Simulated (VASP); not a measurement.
# SrO (Fm-3m) in VASP: a series of runs

SrO is run at these levels: LDA; tasks: single point, relaxation of cell and atoms.

Program: VASP 6.6.1. These are calculated values, not measurements. Logs are shortened: lines on timing, memory, paths and dates and some standing lists are left out, and cuts for length are marked.

### Step 1. The cell of the first run

The structure is cubic, space group Fm-3m (No. 225). The conventional cell has a = 5.065 Å, b = 5.065 Å, c = 5.065 Å, α = 90.00°, β = 90.00°, γ = 90.00°. Sr (site symmetry m-3m) has 6 O at 2.53 Å within 3.3 Å. O (site symmetry m-3m) has 6 Sr at 2.53 Å within 3.3 Å.

### Step 2. Single point, LDA

Contents of INCAR:

```
  ALGO = Normal
  EDIFF = 1E-6
  ENCUT = 600
  GGA = CA
  GGA_COMPAT = False
  ISIF = 2
  ISMEAR = 0
  LASPH = True
  LCHARG = False
  LREAL = False
  LWAVE = False
  NBANDS = 15
  NELM = 120
  PREC = Accurate
  SIGMA = 0.02
```

Contents of KPOINTS:

```
k-points
0
Gamma
  8 8 8
```

Contents of POSCAR:

```
SrO
1.0
    0.0000000000      2.5323343640      2.5323343640
    2.5323343640      0.0000000000      2.5323343640
    2.5323343640      2.5323343640      0.0000000000
Sr O
1 1
Direct
    0.0000000000      0.0000000000      0.0000000000
    0.5000000000      0.5000000000      0.5000000000
```

Potentials or basis: VASP PAW LDA potentials, release 64 (Sr_sv, O).

Started as:

```bash
cat potpaw_LDA.64/Sr_sv/POTCAR potpaw_LDA.64/O/POTCAR > POTCAR
mpirun -np 1 vasp_std > vasp.out
```

OUTCAR:

```text
EDIFF = 1E-6
   ENCUT = 600
   GGA = CA
   ISIF = 2
   ISMEAR = 0
   LASPH = True
   LREAL = False
   NELM = 120
   PREC = Accurate

 ion  position               nearest neighbor table
   1  0.000  0.000  0.000-   2 2.53   2 2.53   2 2.53   2 2.53   2 2.53   2 2.53
   2  0.500  0.500  0.500-   1 2.53   1 2.53   1 2.53   1 2.53   1 2.53   1 2.53

  LATTYP: Found a face centered cubic cell.
 ALAT       =     5.0646687280

  Lattice vectors:

 A1 = (   0.0000000000,   2.5323343640,   2.5323343640)
 A2 = (   2.5323343640,   0.0000000000,   2.5323343640)
 A3 = (   2.5323343640,   2.5323343640,   0.0000000000)

Analysis of symmetry for initial positions (statically):
=====================================================================
 Subroutine PRICEL returns:
 Original cell was already a primitive cell.

 Routine SETGRP: Setting up the symmetry group for a
 face centered cubic supercell.

 Subroutine GETGRP returns: Found 48 space group operations
 (whereof 48 operations were pure point group operations)
 out of a pool of 48 trial point group operations.

The static configuration has the point symmetry O_h .

Analysis of symmetry for dynamics (positions and initial velocities):
=====================================================================
 Subroutine PRICEL returns:
 Original cell was already a primitive cell.

 Routine SETGRP: Setting up the symmetry group for a
 face centered cubic supercell.

 Subroutine GETGRP returns: Found 48 space group operations
 (whereof 48 operations were pure point group operations)
 out of a pool of 48 trial point group operations.

The dynamic configuration has the point symmetry O_h .

 Subroutine INISYM returns: Found 48 space group operations
 (whereof 48 operations are pure point group operations),
 and found     1 'primitive' translations

----------------------------------------------------------------------------------------

                                     Primitive cell

  volume of cell :      32.4783

  direct lattice vectors                    reciprocal lattice vectors
     0.000000000  2.532334364  2.532334364    -0.197446280  0.197446280  0.197446280
     2.532334364  0.000000000  2.532334364     0.197446280 -0.197446280  0.197446280
     2.532334364  2.532334364  0.000000000     0.197446280  0.197446280 -0.197446280

  length of vectors
     3.581261602  3.581261602  3.581261602     0.341986989  0.341986989  0.341986989

  position of ions in fractional coordinates (direct lattice)
     0.000000000  0.000000000  0.000000000
     0.500000000  0.500000000  0.500000000

  ion indices of the primitive-cell ions
   primitive index   ion index
                 1           1
                 2           2

[... 86 lines left out ...]
   ISMEAR =     0;   SIGMA  =   0.02  broadening in eV -4-tet -1-fermi 0-gaus
   EFERMI_NEDOS =   21; number of points for ismear=-14 and -15
   IALGO  =     38    algorithm
   IMIX   =      4    mixing-type and parameters
     AMIX     =   0.40;   BMIX     =  1.00
     AMIX_MAG =   1.60;   BMIX_MAG =  1.00
  volume/ion in A,a.u.               =      16.24       109.59
  Fermi-wavevector in a.u.,A,eV,Ry     =   1.292956  2.443333 22.745342  1.671735
  Thomas-Fermi vector in A             =   2.424632
   LORBIT       =      0    0 simple, 1 ext, 2 COOP (PROOUT), +10 PAW based schemes
   GGA     = CA    functional components
   LHFCALC =     F    Hartree Fock is set to
   AEXX    =    0.0000 exact exchange contribution
   IVDW    =     0    specifies the selected vdW correction
   LEPSILON=     F    determine dielectric tensor
   LRPA    =     F    only Hartree local field effects (RPA)
 non-spin polarized calculation
 Gauss-broadening in eV      SIGMA  =   0.02
  energy-cutoff  :      600.00
  volume of cell :       32.48
 maximum number of plane-waves:      1106
 NGX is ok and might be reduce to    30

 number of electron      15.9999999 magnetization

 Free energy of the ion-electron system (eV)
  ---------------------------------------------------
  ext. energy  EPLUGINS =         0.00000000
  ---------------------------------------------------
  free energy    TOTEN  =       -13.38882247 eV

  energy without entropy =      -13.38882247  energy(sigma->0) =      -13.38882247

 E-fermi :   1.7599     XC(G=0): -10.7424

 val. band max:        1.5692620591   @ k =   0.0000   0.0000   0.0000
 cond. band min:       4.6305714595   @ k =   0.5000   0.5000   0.0000
 fundamental gap:      3.0613094003
 Fermi energy:         1.7598920793

 k-point     1 :       0.0000    0.0000    0.0000
  band No.  band energies     occupation
      1     -30.3667      2.00000
      2     -13.2488      2.00000
      3     -12.0395      2.00000
      4     -12.0395      2.00000
      5     -12.0395      2.00000
      6       1.5693      2.00000
      7       1.5693      2.00000
      8       1.5693      2.00000
      9       5.7006      0.00000
     10       7.7676      0.00000
     11       7.7676      0.00000
     12       7.7676      0.00000
     13      10.0986      0.00000
     14      10.0986      0.00000
[... 401 lines left out ...]
      2     -14.6139      2.00000
      3     -12.5110      2.00000
      4     -12.3166      2.00000
      5     -11.1285      2.00000
      6      -0.1097      2.00000
      7       0.6486      2.00000
      8       0.7517      2.00000
      9       7.9835      0.00000
     10       8.3515      0.00000
     11      11.2248      0.00000
     12      11.3168      0.00000
     13      13.6073      0.00000
     14      14.9075      0.00000
     15      15.2673      0.00000

 [... further k-points ...]

------------------------ aborting loop because EDIFF is reached ----------------------------------------

  FORCE on cell =-STRESS in cart. coord.  units (eV):
  Direction    XX          YY          ZZ          XY          YZ          ZX
  --------------------------------------------------------------------------------------
  -------------------------------------------------------------------------------------
  Total        0.1430527      0.1430527      0.1430527      0.0000000      0.0000000      0.0000000
  in kB        7.0568907      7.0568907      7.0568907      0.0000000      0.0000000      0.0000000
  external PRESSURE =       7.0568907 kB  Pullay stress =       0.0000000 kB

 VOLUME and BASIS-vectors are now :
 -----------------------------------------------------------------------------
  energy-cutoff  :      600.00
  volume of cell :       32.48
      direct lattice vectors                 reciprocal lattice vectors
     0.000000000  2.532334364  2.532334364    -0.197446280  0.197446280  0.197446280
     2.532334364  0.000000000  2.532334364     0.197446280 -0.197446280  0.197446280
     2.532334364  2.532334364  0.000000000     0.197446280  0.197446280 -0.197446280

 POSITION                                       TOTAL-FORCE (eV/Angst)
 -----------------------------------------------------------------------------------
      0.00000      0.00000      0.00000        -0.000000      0.000000     -0.000000
      2.53233      2.53233      2.53233         0.000000     -0.000000      0.000000
 -----------------------------------------------------------------------------------
    total drift:                                0.000000      0.000000      0.000000

  FREE ENERGIE OF THE ION-ELECTRON SYSTEM (eV)
  ---------------------------------------------------
  free  energy   TOTEN  =       -13.3888224668 eV

  energy  without entropy=      -13.3888224668  energy(sigma->0) =      -13.38882247
```

OSZICAR:

```text
N       E                     dE             d eps       ncg     rms          rms(c)
DAV:   1     0.806219265324E+02    0.80622E+02   -0.93661E+03   870   0.118E+03
DAV:   2    -0.120278569518E+02   -0.92650E+02   -0.84491E+02  1202   0.249E+02
DAV:   3    -0.155223252213E+02   -0.34945E+01   -0.34765E+01  1179   0.433E+01
DAV:   4    -0.155837581993E+02   -0.61433E-01   -0.61430E-01  1015   0.571E+00
DAV:   5    -0.155854884582E+02   -0.17303E-02   -0.17303E-02  1112   0.767E-01    0.188E+01
DAV:   6    -0.136075260509E+02    0.19780E+01   -0.62328E+00   891   0.197E+01    0.227E+01
DAV:   7    -0.134377755421E+02    0.16975E+00   -0.31756E-01  1031   0.504E+00    0.126E+01
DAV:   8    -0.133879585671E+02    0.49817E-01   -0.13234E-01  1143   0.328E+00    0.143E+00
DAV:   9    -0.133888977693E+02   -0.93920E-03   -0.56373E-03  1337   0.445E-01    0.333E-01
DAV:  10    -0.133888061914E+02    0.91578E-04   -0.18207E-04  1017   0.137E-01    0.179E-01
DAV:  11    -0.133888211011E+02   -0.14910E-04   -0.70462E-05   982   0.826E-02    0.199E-02
DAV:  12    -0.133888224417E+02   -0.13406E-05   -0.47620E-06  1038   0.180E-02    0.469E-03
DAV:  13    -0.133888224668E+02   -0.25039E-07   -0.19600E-07   498   0.453E-03
   1 F= -.13388822E+02 E0= -.13388822E+02  d E =-.231664E-43
```

Run time: 40 s. Hardware: 1 thread of AMD EPYC 7R13, shared host; peak memory 0.13 GiB.

What came out:

* Free energy: -13.3888 eV
* Pressure: 0.7 GPa
* Band gap on the k mesh: 3.06 eV (least direct gap 3.11 eV)

Levels at points of the mesh, in eV from the valence-band top:
| k point | band 4 | band 5 | band 6 | band 7 | band 8 | band 9 | band 10 | band 11 | band 12 | band 13 |
| --- | --- | --- | --- | --- | --- | --- | --- | --- | --- | --- |
| (0.00, 0.00, 0.00) | -13.61 | -13.61 | 0.00 | 0.00 | 0.00 | 4.13 | 6.20 | 6.20 | 6.20 | 8.53 |
| (0.50, 0.00, 0.00) | -13.70 | -12.29 | -2.33 | -1.25 | -1.25 | 6.64 | 8.63 | 9.07 | 9.07 | 12.40 |
| (0.50, 0.50, 0.00) | -14.05 | -14.05 | -0.34 | -0.05 | -0.05 | 3.06 | 8.11 | 10.49 | 10.58 | 11.52 |

A k mesh can miss the band edges. A hybrid or GW would open this gap; LDA tends to underestimate it.

### Step 3. Single point, LDA

Contents of INCAR:

```
SYSTEM = SrO
PREC = Accurate ; ENCUT = 600
EDIFF = 1E-6 ; ISMEAR = 0
SIGMA = 0.02 ; LREAL = .False.
LASPH = .True. ; NELM = 120
ALGO = Normal ; ISIF = 2
LWAVE = .False. ; LCHARG = .False.
NBANDS = 15 ; GGA_COMPAT = .False.
```

Contents of KPOINTS:

```
Automatic mesh
0
Gamma
  8 8 8
  0 0 0
```

POSCAR is that of step 2.

Potentials or basis: VASP PAW LDA potentials, release 64 (Sr_sv, O).

Started as:

```bash
cat potpaw_LDA.64/Sr_sv/POTCAR potpaw_LDA.64/O/POTCAR > POTCAR
mpirun -np 1 vasp_std > vasp.out
```

Run time: 39 s. Hardware: 1 thread of AMD EPYC 7R13, shared host; peak memory 0.13 GiB.

The run converged. Its results:

```
Free energy            : -13.3888 eV
Pressure               : 0.7 GPa
Band gap on the k mesh : 3.06 eV (least direct gap 3.11 eV)
```

Levels at points of the mesh, in eV from the valence-band top:
```
           k point  band 4  band 5  band 6  band 7  band 8  band 9  band 10  band 11  band 12  band 13
(0.00, 0.00, 0.00)  -13.61  -13.61    0.00    0.00    0.00    4.13     6.20     6.20     6.20     8.53
(0.50, 0.00, 0.00)  -13.70  -12.29   -2.33   -1.25   -1.25    6.64     8.63     9.07     9.07    12.40
(0.50, 0.50, 0.00)  -14.05  -14.05   -0.34   -0.05   -0.05    3.06     8.11    10.49    10.58    11.52
```

A k mesh can miss the band edges. As with any semilocal functional, this LDA gap is likely too small.

### Step 4. Relaxation of cell and atoms, LDA

This run uses another cell than the first one, of 17.19 Å³/atom.

Contents of INCAR:

```
  PREC = Accurate
  ENCUT = 600
  EDIFF = 1E-7
  ISMEAR = 0
  SIGMA = 0.02
  LREAL = F
  LASPH = T
  NELM = 120
  ALGO = Normal
  ISIF = 3
  LWAVE = F
  LCHARG = F
  GGA = CA
  IBRION = 2
  NSW = 100
  EDIFFG = -0.002
  GGA_COMPAT = F
  NELMIN = 4
```

Contents of KPOINTS:

```
regular mesh
0
Gamma
  8 8 8
```

Contents of POSCAR:

```
SrO
1.0
    0.0000000000      2.5806600000      2.5806600000
    2.5806600000      0.0000000000      2.5806600000
    2.5806600000      2.5806600000      0.0000000000
Sr O
1 1
Direct
    0.0000000000      0.0000000000      0.0000000000
    0.5000000000      0.5000000000      0.5000000000
```

Started as:

```bash
cat potpaw_LDA.64/Sr_sv/POTCAR potpaw_LDA.64/O/POTCAR > POTCAR
mpirun -np 1 vasp_std > vasp.out
```

It took 87 s on 1 thread of AMD EPYC 7R13, shared host; peak memory 0.14 GiB.

It converged, with:

```yaml
Free_energy: -13.3918 eV
Relaxed_volume: 16.34 Å³/atom
Relaxed_cell: a = 3.589 Å, b = 3.589 Å, c = 3.589 Å, α = 60.00°, β = 60.00°, γ = 60.00°
Space_group_after_relaxing_to_0.1_Å: Fm-3m (No. 225)
Energy_gained_by_relaxing: 12.9 meV/atom
Ionic_steps: 3
Pressure_after_relaxing: 0.0 GPa
Band_gap_on_the_k_mesh: 3.07 eV (least direct gap 3.12 eV)
```

Step by step:
```csv
step,energy change (eV),largest force (eV/Å),pressure (GPa),volume (Å³)
1,0.0000,0.0000,-4.67,34.37
2,-0.0200,0.0000,2.54,31.94
3,-0.0258,0.0000,0.00,32.69
```

Final structure:
```
Sr O
1.0
     0.00000    2.53773    2.53773
     2.53773    0.00000    2.53773
     2.53773    2.53773    0.00000
Sr O
1 1
Cartesian
  0.0000 0.0000 0.0000
  2.5377 2.5377 2.5377
```

Levels at points of the mesh, in eV from the valence-band top:
```
           k point  band 4  band 5  band 6  band 7  band 8  band 9  band 10  band 11  band 12
(0.00, 0.00, 0.00)  -13.64  -13.64    0.00    0.00    0.00    4.08     6.19     6.19     6.19
(0.50, 0.00, 0.00)  -13.73  -12.32   -2.32   -1.24   -1.24    6.61     8.58     9.03     9.03
(0.50, 0.50, 0.00)  -14.07  -14.07   -0.35   -0.05   -0.05    3.07     8.06    10.45    10.52
```
